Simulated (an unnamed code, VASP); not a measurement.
**Two plane-wave programs on GaSn**

The input INCAR:

```
  PREC = Accurate
  ENCUT = 600
  EDIFF = 1E-6
  ISMEAR = 0
  SIGMA = 0.1
  LREAL = F
  LASPH = T
  NELM = 100
  ALGO = Fast
  ISIF = 3
  LWAVE = F
  LCHARG = F
  GGA = PE
  IBRION = 2
  NSW = 90
  EDIFFG = -0.04
```

KPOINTS

```
Automatic mesh
0
Gamma
  6 6 6
```

The input POSCAR:

```
GaSn
1.0
    0.0000000000      2.7293289900      2.7293289900
    2.7293289900      0.0000000000      2.7293289900
    2.7293289900      2.7293289900      0.0000000000
Ga Sn
1 1
Direct
    0.5000000000      0.5000000000      0.5000000000
    0.0000000000      0.0000000000      0.0000000000
```

Input for the unnamed code:

```yaml
crystal:
  lattice:
    - [0.0, 2.72932899, 2.72932899]
    - [2.72932899, 0.0, 2.72932899]
    - [2.72932899, 2.72932899, 0.0]
  atoms:
    - { symbol: Ga, position: [0.5, 0.5, 0.5] }
    - { symbol: Sn, position: [0.0, 0.0, 0.0] }
basis:
  ecutwfc: 420
kpoints:
  mp_grid: { grid: [6, 6, 6] }
hamiltonian:
  xc: pbe
scf:
  occupations: { method: gaussian, width: 0.1 }
  lower_state_search: "off"
output:
  forces: true
  stress: true
  eigenvalues: true
relax:
  adjacent_minimum: "off"
  f_tol: 0.04
  max_steps: 70
  cell: { stress_tol: 0.4 }
```

Change from the starting cell: species swapped into the YS type (Fm-3m, No. 225).

Alike in both runs: task relaxation of cell and atoms; functional PBE; k mesh 6 × 6 × 6; occupations gaussian, width 0.1 eV; no spin polarisation.

|  | VASP | unnamed code |
| --- | --- | --- |
| version | VASP 6.6.1 | unnamed code |
| potentials or method | VASP PAW PBE potentials, release 64 (Ga_d, Sn_d), cutoff 600 eV | scalar-relativistic, plane waves, PAW |
| valence electrons in the cell | 27 | 27 |

The unnamed code gave:

```
gap on the k mesh at the Fermi level, each at its own relaxed structure (eV) : none
relaxed volume (Å³/atom)                                                     : 24.46
relaxed length of the cell vector where the two differ most in proportion (Å)              : 4.105
```

What did VASP give for the same quantities?

gap on the k mesh at the Fermi level, each at its own relaxed structure (eV): none; relaxed volume (Å³/atom): 24.45; relaxed length of the cell vector where the two differ most in proportion (Å): 4.105.

A gap of «none» marks a metal or a gap that the smearing closes.

Noted on VASP's run: the volume moved by over 15 %.

Run times:

- unnamed code: 5.6 s of wall time on 1 thread of an Arm Neoverse V1, started by `dft run input.yaml --threads 1 --pin off --max-ram 2048MiB --backend cpu --events-out ev --progress --plain --runs-dir out`.

Each time is that of a single run on a host shared with other jobs, which can slow it. The unnamed code's time covers its whole relaxation, of 5 steps. The unnamed code was a development build.
